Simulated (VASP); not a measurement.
# Nb in VASP: notebook

The runs below take Nb through single point, with PBEsol.

Program: VASP 6.6.1. These are calculated values, not measurements. Logs are shortened: lines on timing, memory, paths and dates and some standing lists are left out, and cuts for length are marked.

## 1. The cell of the first run

Symmetry: I4/mmm, No. 139, tetragonal system. Conventional cell: a = 3.328 Å, b = 3.328 Å, c = 3.411 Å, α = 90.00°, β = 90.00°, γ = 90.00°. Nb (site symmetry 4/mmm) has 14 Nb at 2.91 to 3.41 Å within 3.8 Å.

## 2. Single point, PBEsol (strain +0.000 along x and y, +0.025 along z)

Contents of INCAR:

```
SYSTEM = Nb
  ALGO = Normal
  EDIFF = 1E-6
  ENCUT = 500
  GGA = PS
  GGA_COMPAT = .False.
  ISIF = 2
  ISMEAR = 0
  LASPH = .True.
  LCHARG = .False.
  LREAL = .False.
  LWAVE = .False.
  NBANDS = 12
  NELM = 120
  PREC = Accurate
  SIGMA = 0.15
```

Contents of KPOINTS:

```
k-points
0
Gamma
  20 20 20
  0 0 0
```

Contents of POSCAR:

```
Nb
1.0
   -1.6639500000      1.6639500000      1.7055487500
    1.6639500000     -1.6639500000      1.7055487500
    1.6639500000      1.6639500000     -1.7055487500
Nb
1
Direct
    0.0000000000      0.0000000000      0.0000000000
```

Potentials or basis: VASP PAW PBE potentials, release 64 (Nb_sv).

Run with:

```console
$ cat potpaw_PBE.64/Nb_sv/POTCAR > POTCAR
$ mpirun -np 1 vasp_std > vasp.out
```

OUTCAR:

```text
SYSTEM = Nb
   EDIFF = 1E-6
   ENCUT = 500
   GGA = PS
   ISIF = 2
   ISMEAR = 0
   LASPH = .True.
   LREAL = .False.
   NELM = 120
   PREC = Accurate

 ion  position               nearest neighbor table
   1  0.000  0.000  0.000-

  LATTYP: Found a body centered tetragonal cell.
 ALAT       =     3.3279000000
 C/A-ratio  =     1.0250000000

  Lattice vectors:

 A1 = (  -1.6639500000,   1.6639500000,   1.7055487500)
 A2 = (   1.6639500000,  -1.6639500000,   1.7055487500)
 A3 = (   1.6639500000,   1.6639500000,  -1.7055487500)

Analysis of symmetry for initial positions (statically):
=====================================================================
 Subroutine PRICEL returns:
 Original cell was already a primitive cell.

 Routine SETGRP: Setting up the symmetry group for a
 body centered tetragonal supercell.

 Subroutine GETGRP returns: Found 16 space group operations
 (whereof 16 operations were pure point group operations)
 out of a pool of 16 trial point group operations.

The static configuration has the point symmetry D_4h.

Analysis of symmetry for dynamics (positions and initial velocities):
=====================================================================
 Subroutine PRICEL returns:
 Original cell was already a primitive cell.

 Routine SETGRP: Setting up the symmetry group for a
 body centered tetragonal supercell.

 Subroutine GETGRP returns: Found 16 space group operations
 (whereof 16 operations were pure point group operations)
 out of a pool of 16 trial point group operations.

The dynamic configuration has the point symmetry D_4h.

 Subroutine INISYM returns: Found 16 space group operations
 (whereof 16 operations are pure point group operations),
 and found     1 'primitive' translations

----------------------------------------------------------------------------------------

                                     Primitive cell

  volume of cell :      18.8888

  direct lattice vectors                    reciprocal lattice vectors
    -1.663950000  1.663950000  1.705548750     0.000000000  0.300489798  0.293160779
     1.663950000 -1.663950000  1.705548750     0.300489798  0.000000000  0.293160779
     1.663950000  1.663950000 -1.705548750     0.300489798  0.300489798  0.000000000

  length of vectors
     2.906261472  2.906261472  2.906261472     0.419806338  0.419806338  0.424956748

  position of ions in fractional coordinates (direct lattice)
     0.000000000  0.000000000  0.000000000

  ion indices of the primitive-cell ions
   primitive index   ion index
                 1           1

----------------------------------------------------------------------------------------

 KPOINTS: k-points

Automatic generation of k-mesh.
 Grid dimensions read from file:
 generate k-points for:   20   20   20

 Generating k-lattice:

  Cartesian coordinates                     Fractional coordinates (reciprocal lattice)
     0.000000000  0.015024490  0.014658039     0.050000000  0.000000000 -0.000000000
     0.015024490  0.000000000  0.014658039     0.000000000  0.050000000 -0.000000000
     0.015024490  0.015024490  0.000000000     0.000000000  0.000000000  0.050000000

  Length of vectors
     0.020990317  0.020990317  0.021247837

  Shift w.r.t. Gamma in fractional coordinates (k-lattice)
     0.000000000  0.000000000  0.000000000

 Subroutine IBZKPT returns following result:
 ===========================================

 Found    641 irreducible k-points:

 Following reciprocal coordinates:
            Coordinates               Weight
  0.000000  0.000000  0.000000      1.000000
  0.050000  0.000000  0.000000      8.000000
  0.100000  0.000000  0.000000      8.000000
  0.150000  0.000000 -0.000000      8.000000
  0.200000  0.000000  0.000000      8.000000
  0.250000  0.000000  0.000000      8.000000
[... 16 lines left out ...]
 -0.400000  0.050000  0.000000     16.000000
 -0.350000  0.050000  0.000000     16.000000
 [... further k-points ...]
   k-points           NKPTS =    641   k-points in BZ     NKDIM =    641   number of bands    NBANDS=     12
   number of dos      NEDOS =    301   number of ions     NIONS =      1
   total plane-waves  NPLWV =  13824
   dimension x,y,z NGX =    24 NGY =   24 NGZ =   24
   dimension x,y,z NGXF=    48 NGYF=   48 NGZF=   48
   ions per type =               1
   NGX,Y,Z   is equivalent  to a cutoff of  13.73, 13.73, 13.73 a.u.
   NGXF,Y,Z  is equivalent  to a cutoff of  27.46, 27.46, 27.46 a.u.
 SYSTEM =  Nb
   PREC   = accura    normal or accurate (medium, high low for compatibility)
   ISTART =      0    job   : 0-new  1-cont  2-samecut
   ICHARG =      2    charge: 1-file 2-atom 10-const
   ISPIN  =      1    spin polarized calculation?
   LNONCOLLINEAR =      F non collinear calculations
   LSORBIT =      F    spin-orbit coupling
   LASPH  =      T    aspherical Exc in radial PAW
   ENCUT  =  500.0 eV  36.75 Ry    6.06 a.u.   5.30  5.30  5.30*2*pi/ulx,y,z
   NELM   =    120;   NELMIN=  2; NELMDL= -5     # of ELM steps
   EDIFF  = 0.1E-05   stopping-criterion for ELM
   LREAL  =      F    real-space projection
[... 7 lines left out ...]
   TEBEG  =    0.0;   TEEND  =   0.0 temperature during run
   PSTRESS=    0.0 pullay stress
   NELECT =      13.0000    total number of electrons
   NUPDOWN=      -1.0000    fix difference up-down
   EMIN   =  10.00;   EMAX   =-10.00  energy-range for DOS
   EFERMI =   0.00;   METHOD = LEGACY
   ISMEAR =     0;   SIGMA  =   0.15  broadening in eV -4-tet -1-fermi 0-gaus
   EFERMI_NEDOS =   21; number of points for ismear=-14 and -15
   IALGO  =     38    algorithm
   IMIX   =      4    mixing-type and parameters
     AMIX     =   0.40;   BMIX     =  1.00
     AMIX_MAG =   1.60;   BMIX_MAG =  1.00
  volume/ion in A,a.u.               =      18.89       127.47
  Fermi-wavevector in a.u.,A,eV,Ry     =   1.445399  2.731408 28.424993  2.089178
  Thomas-Fermi vector in A             =   2.563585
   LORBIT       =      0    0 simple, 1 ext, 2 COOP (PROOUT), +10 PAW based schemes
   GGA     = PS    functional components
   LHFCALC =     F    Hartree Fock is set to
   AEXX    =    0.0000 exact exchange contribution
   IVDW    =     0    specifies the selected vdW correction
   LEPSILON=     F    determine dielectric tensor
   LRPA    =     F    only Hartree local field effects (RPA)
 non-spin polarized calculation
 Gauss-broadening in eV      SIGMA  =   0.15
  energy-cutoff  :      500.00
  volume of cell :       18.89
 maximum number of plane-waves:       496
 NGX is ok and might be reduce to    24

 number of electron      12.9999999 magnetization

 Free energy of the ion-electron system (eV)
  ---------------------------------------------------
  ext. energy  EPLUGINS =         0.00000000
  ---------------------------------------------------
  free energy    TOTEN  =       -10.90219046 eV

  energy without entropy =      -10.88407917  energy(sigma->0) =      -10.89313481

 E-fermi :  10.4028     XC(G=0): -12.3846

 val. band max:       10.3987181792   @ k =   0.3000   0.1500   0.1000
 cond. band min:      10.4046627046   @ k =   0.4500   0.1500   0.1000
 fundamental gap:      0.0059445254
 Fermi energy:        10.4027645259

 k-point     1 :       0.0000    0.0000    0.0000
  band No.  band energies     occupation
      1     -43.9390      2.00000
      2     -19.3503      2.00000
      3     -19.3493      2.00000
      4     -19.3493      2.00000
      5       4.5176      2.00000
      6      10.6931      0.00620
      7      10.6931      0.00620
      8      10.9476      0.00000
      9      13.3510      0.00000
     10      13.6899      0.00000
     11      24.2042      0.00000
     12      24.6181      0.00000

 k-point     2 :       0.0500    0.0000    0.0000
  band No.  band energies     occupation
      1     -43.9342      2.00000
      2     -19.3808      2.00000
      3     -19.3585      2.00000
      4     -19.3498      2.00000
      5       4.6156      2.00000
      6      10.6822      0.00843
      7      10.6930      0.00621
      8      10.9818      0.00000
      9      13.2811      0.00000
     10      13.6653      0.00000
     11      24.3512      0.00000
     12      24.7680      0.00000

 k-point     3 :       0.1000    0.0000    0.0000
  band No.  band energies     occupation
      1     -43.9200      2.00000
      2     -19.4701      2.00000
      3     -19.3854      2.00000
      4     -19.3500      2.00000
      5       4.8995      2.00000
      6      10.5777      0.09915
      7      10.6350      0.02858
      8      11.2077      0.00000
      9      13.0978      0.00000
     10      13.6315      0.00000
     11      24.6448      0.00000
     12      25.2353      0.00000
[... 286 lines left out ...]
 k-point    23 :      -0.4000    0.0500    0.0000
  band No.  band energies     occupation
      1     -43.7645      2.00000
      2     -20.3645      2.00000
      3     -19.6696      2.00000
      4     -19.3657      2.00000
      5       7.0110      2.00000
      6       9.1929      2.00000
      7      11.0466      0.00000
      8      13.2658      0.00000
      9      14.0876      0.00000
     10      15.2567      0.00000
     11      22.8156      0.00000
     12      23.0665      0.00000

 k-point    24 :      -0.3500    0.0500    0.0000
  band No.  band energies     occupation
      1     -43.7901      2.00000
      2     -20.2257      2.00000
      3     -19.6221      2.00000
      4     -19.3653      2.00000
      5       6.9531      2.00000
      6       9.3919      2.00000
      7      10.4989      0.36476
      8      13.0897      0.00000
      9      13.9641      0.00000
     10      14.3807      0.00000
     11      23.4944      0.00000
     12      24.1556      0.00000

 [... further k-points ...]

------------------------ aborting loop because EDIFF is reached ----------------------------------------

  FORCE on cell =-STRESS in cart. coord.  units (eV):
  Direction    XX          YY          ZZ          XY          YZ          ZX
  --------------------------------------------------------------------------------------
  -------------------------------------------------------------------------------------
  Total       -1.3430686     -1.3430686     -1.6416477      0.0000000      0.0000000      0.0000000
  in kB     -113.9210814   -113.9210814   -139.2470121      0.0000000      0.0000000      0.0000000
  external PRESSURE =    -122.3630583 kB  Pullay stress =       0.0000000 kB

 VOLUME and BASIS-vectors are now :
 -----------------------------------------------------------------------------
  energy-cutoff  :      500.00
  volume of cell :       18.89
      direct lattice vectors                 reciprocal lattice vectors
    -1.663950000  1.663950000  1.705548750     0.000000000  0.300489798  0.293160779
     1.663950000 -1.663950000  1.705548750     0.300489798  0.000000000  0.293160779
     1.663950000  1.663950000 -1.705548750     0.300489798  0.300489798  0.000000000

 POSITION                                       TOTAL-FORCE (eV/Angst)
 -----------------------------------------------------------------------------------
      0.00000      0.00000      0.00000         0.000000     -0.000000      0.000000
 -----------------------------------------------------------------------------------
    total drift:                                0.000000      0.000000     -0.000000

  FREE ENERGIE OF THE ION-ELECTRON SYSTEM (eV)
  ---------------------------------------------------
  free  energy   TOTEN  =       -10.9021904567 eV

  energy  without entropy=      -10.8840791695  energy(sigma->0) =      -10.89313481
```

It took 91 s on 1 thread of Intel Xeon 8481C, shared host; peak memory 0.25 GiB.

What came out:

```yaml
Free_energy: -10.9022 eV
Pressure: -12.2 GPa
Band_gap_on_the_k_mesh: zero (an odd number of electrons rules out a gap without spin polarisation)
```

Levels at points of the mesh, in eV from the Fermi level:
| k point | band 4 | band 5 | band 6 | band 7 | band 8 | band 9 |
| --- | --- | --- | --- | --- | --- | --- |
| (0.00, 0.00, 0.00) | -29.75 | -5.89 | 0.29 | 0.29 | 0.54 | 2.95 |
| (0.50, 0.00, 0.00) | -29.76 | -3.55 | -1.44 | 2.00 | 2.97 | 3.76 |
| (0.50, 0.50, 0.00) | -29.78 | -3.57 | -1.71 | 2.17 | 3.35 | 3.89 |
| (0.50, 0.50, 0.50) | -30.54 | -3.51 | -3.44 | 5.25 | 5.34 | 5.34 |

Caveat: the cell differs from its parent crystal (strain +0.000 along x and y, +0.025 along z); the cell stands under tension; the PAW data sets were made with another functional, which shifts forces and pressure a little.

## 3. Single point, PBEsol (strain -0.025 along x and y, -0.025 along z)

Contents of INCAR:

```
  PREC = Accurate
  ENCUT = 500
  EDIFF = 1E-6
  ISMEAR = 0
  SIGMA = 0.15
  LREAL = F
  LASPH = T
  NELM = 120
  ALGO = Normal
  ISIF = 2
  LWAVE = F
  LCHARG = T
  GGA = PS
  LELF = T
  LVHAR = T
  NBANDS = 12
  GGA_COMPAT = F
```

Contents of KPOINTS:

```
regular mesh
0
Gamma
  20 20 20
```

Contents of POSCAR:

```
Nb
1.0
   -1.6223512500      1.6223512500      1.6223512500
    1.6223512500     -1.6223512500      1.6223512500
    1.6223512500      1.6223512500     -1.6223512500
Nb
1
Direct
    0.0000000000      0.0000000000      0.0000000000
```

Potentials or basis: VASP PAW PBE potentials, release 64 (Nb_sv).

Run with:

```console
$ cat potpaw_PBE.64/Nb_sv/POTCAR > POTCAR
$ mpirun -np 1 vasp_std > vasp.out
```

Run time: 26 s. Hardware: 1 thread of Intel Xeon 8481C, shared host; peak memory 0.16 GiB.

It converged, with:

```yaml
Free_energy: -10.9549 eV
Pressure: 4.3 GPa
Band_gap_on_the_k_mesh: zero (an odd number of electrons rules out a gap without spin polarisation)
```

Levels at points of the mesh, in eV from the Fermi level:
```tsv
k point	band 3	band 4	band 5	band 6	band 7	band 8	band 9	band 10
(0.00, 0.00, 0.00)	-29.40	-29.40	-6.07	0.34	0.34	0.34	3.43	3.43
(0.50, 0.00, 0.00)	-29.91	-29.42	-3.97	-1.84	2.55	3.50	4.23	6.86
(0.50, 0.50, 0.50)	-30.50	-30.50	-4.06	-4.06	6.01	6.01	6.01	9.51
```

Caveat: the cell differs from its parent crystal (strain -0.025 along x and y, -0.025 along z); the cell stands under pressure; the PAW data sets were made with another functional, which shifts forces and pressure a little.
